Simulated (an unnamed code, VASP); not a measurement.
In4O: VASP beside the unnamed code

File INCAR:

```
SYSTEM = In4O
ALGO = Normal ; EDIFF = 1E-7
EDIFFG = -0.04 ; ENCUT = 600
GGA = PE ; IBRION = 2
ISIF = 3 ; ISMEAR = 0
LASPH = .TRUE. ; LCHARG = .FALSE.
LREAL = .FALSE. ; LWAVE = .FALSE.
NELM = 60 ; NSW = 90
PREC = Accurate ; SIGMA = 0.1
```

KPOINTS

```
k-points
0
G
  4 4 4
  0 0 0
```

The input POSCAR:

```
In4O
1.0
    4.4249422775      0.0000000000      0.0000000000
    0.0000000000      4.4249422775      0.0000000000
    0.0000000000      0.0000000000      6.3955201731
In O
4 1
Direct
    0.0000000000      0.5000000000      0.7556576662
    0.5000000000      0.0000000000      0.7556576662
    0.0000000000      0.5000000000      0.2443423338
    0.5000000000      0.0000000000      0.2443423338
    0.0000000000      0.0000000000      0.0000000000
```

Input for the unnamed code:

```yaml
crystal:
  lattice:
    - [4.4249422775, 0.0, 0.0]
    - [0.0, 4.4249422775, 0.0]
    - [0.0, 0.0, 6.3955201731]
  atoms:
    - { symbol: In, position: [0.0, 0.5, 0.7556576662] }
    - { symbol: In, position: [0.5, 0.0, 0.7556576662] }
    - { symbol: In, position: [0.0, 0.5, 0.2443423338] }
    - { symbol: In, position: [0.5, 0.0, 0.2443423338] }
    - { symbol: O, position: [0.0, 0.0, 0.0] }
basis:
  ecutwfc: 420
kpoints:
  mp_grid: { grid: [4, 4, 4] }
hamiltonian:
  xc: pbe
scf:
  occupations: { method: gaussian, width: 0.1 }
  lower_state_search: "off"
output:
  forces: true
  stress: true
  eigenvalues: true
relax:
  adjacent_minimum: "off"
  f_tol: 0.04
  max_steps: 70
  cell: { stress_tol: 0.4 }
```

Alike in both runs: task relaxation of cell and atoms; functional PBE; k mesh 4 × 4 × 4; occupations gaussian, width 0.1 eV; no spin polarisation.

|  | VASP | unnamed code |
| --- | --- | --- |
| version | VASP 6.6.1 | unnamed code |
| potentials or method | VASP PAW PBE potentials, release 64 (In_d, O) | scalar-relativistic, plane waves, PAW |
| plane-wave cutoff (eV) | 600 | 420 |
| valence electrons in the cell | 58 | 58 |

|  | VASP | unnamed code | unnamed code less VASP |
| --- | --- | --- | --- |
| gap on the k mesh at the Fermi level, each at its own relaxed structure (eV) | none | none | - |
| relaxed volume (Å³/atom) | 24.87 | 24.73 | -0.143 |
| relaxed length of the cell vector where the two differ most in proportion (Å) | 4.372 | 4.359 | -0.0123 |

A gap of «none» marks a metal or a gap that the smearing closes.

How long it took:

|  | VASP | unnamed code |
| --- | --- | --- |
| wall time | not given | 31 s |
| run on | 1 core | 1 thread |
| processor | Intel Xeon 6975P-C (Granite Rapids) | Intel Xeon at 2.5 GHz (Skylake/Cascade Lake) |
| launch command | `mpirun -np 1 vasp_std > vasp.out` | `dft run input.yaml --threads 1 --pin off --max-ram 2560MiB --backend cpu --events-out ev --progress --plain --runs-dir out` |

Each time is that of a single run on a shared host, so it is rough. The unnamed code's time covers its whole relaxation, of 3 steps. The unnamed code was a development build. These times show the scale of the cost.
